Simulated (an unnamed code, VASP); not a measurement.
**One calculation of SiC, two programs**

```
Si C
1.0
     3.92370    0.00000    0.00000
    -1.96185    3.39802    0.00000
     0.00000    0.00000    3.45637
Si C
2 2
Direct
  0.33333 0.66667 0.50000
  0.66667 0.33333 0.50000
  0.33333 0.66667 0.00000
  0.66667 0.33333 0.00000
```

Alike in both runs: task relaxation of cell and atoms; functional PBE; k mesh 6 × 6 × 6; occupations gaussian, width 0.1 eV; no spin polarisation.

|  | VASP | unnamed code |
| --- | --- | --- |
| version | VASP 6.6.1 | unnamed code |
| potentials or method | VASP PAW PBE potentials, release 64 (Si, C), cutoff 600 eV | scalar-relativistic, plane waves, PAW |
| valence electrons in the cell | 16 | 16 |

The unnamed code gave:

```
gap on the k mesh at the Fermi level, each at its own relaxed structure (eV) : none
relaxed volume (Å³/atom)                                                     : 13.76
relaxed cell length with the largest relative difference (Å)                 : 3.990
```

**Question.** Which values does VASP return?

**Answer.** gap on the k mesh at the Fermi level, each at its own relaxed structure (eV): none; relaxed volume (Å³/atom): 13.76; relaxed cell length with the largest relative difference (Å): 3.989.

A gap of «none» marks a metal or a gap that the smearing closes.

Noted on VASP's run: the volume moved by over 15 %.

Run times:

- unnamed code: 20 s of wall time on 1 thread of an Intel Xeon Platinum 8488C (Sapphire Rapids), started by `dft run input.yaml --threads 1 --pin off --max-ram 2560MiB --backend cpu --events-out ev --progress --plain --runs-dir out`.

Each time is that of a single run on a shared host, so it is rough. The unnamed code's time covers its whole relaxation, of 11 steps. The unnamed code was a development build.
